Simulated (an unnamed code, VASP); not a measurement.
ZrB2: VASP beside the unnamed code

```
Zr B
1.0
     3.16500   -0.01582   -0.01582
    -1.59620    2.74888   -0.00579
    -0.01760   -0.01760    3.52000
Zr B
1 2
Direct
  0.00000 0.00000 0.00000
  0.33333 0.66667 0.50000
  0.66667 0.33333 0.50000
```

Change from the starting cell: equal xy, yz and zx shear strains of -1 %, crystal datasets.

Alike in both runs: task electric field gradients; functional PBE; k mesh 12 × 12 × 9; occupations fermi-dirac, width 0.05 eV; no spin polarisation.

|  | VASP | unnamed code |
| --- | --- | --- |
| version | VASP 6.6.1 | unnamed code |
| potentials or method | VASP PAW PBE potentials, release 64 (Zr_sv, B), cutoff 420 eV | all-electron PAW with datasets made for the crystal, scalar-relativistic |

```tsv
	VASP	unnamed code	unnamed code less VASP
rms of the force components (eV/Å)	0.011	0.011	+0.0001
size of Vzz on the site where it differs most (V/Å²)	44.0	47.2	+3.18
```

Atom by atom the forces differ by 0.000 eV/Å (rms over components). The unnamed code ran all-electron here, and VASP with PAW potentials.

Cost of the runs:

- unnamed code: 50 s of wall time on 1 thread of an Arm Neoverse V2, started by `dft run input.yaml --threads 1 --pin off --max-ram 6144MiB --backend cpu --events-out ev --progress --plain --runs-dir out`.

Each time is that of a single run on a shared host, so it is rough. A run may also have computed things that aren't shown. The unnamed code was a development build.
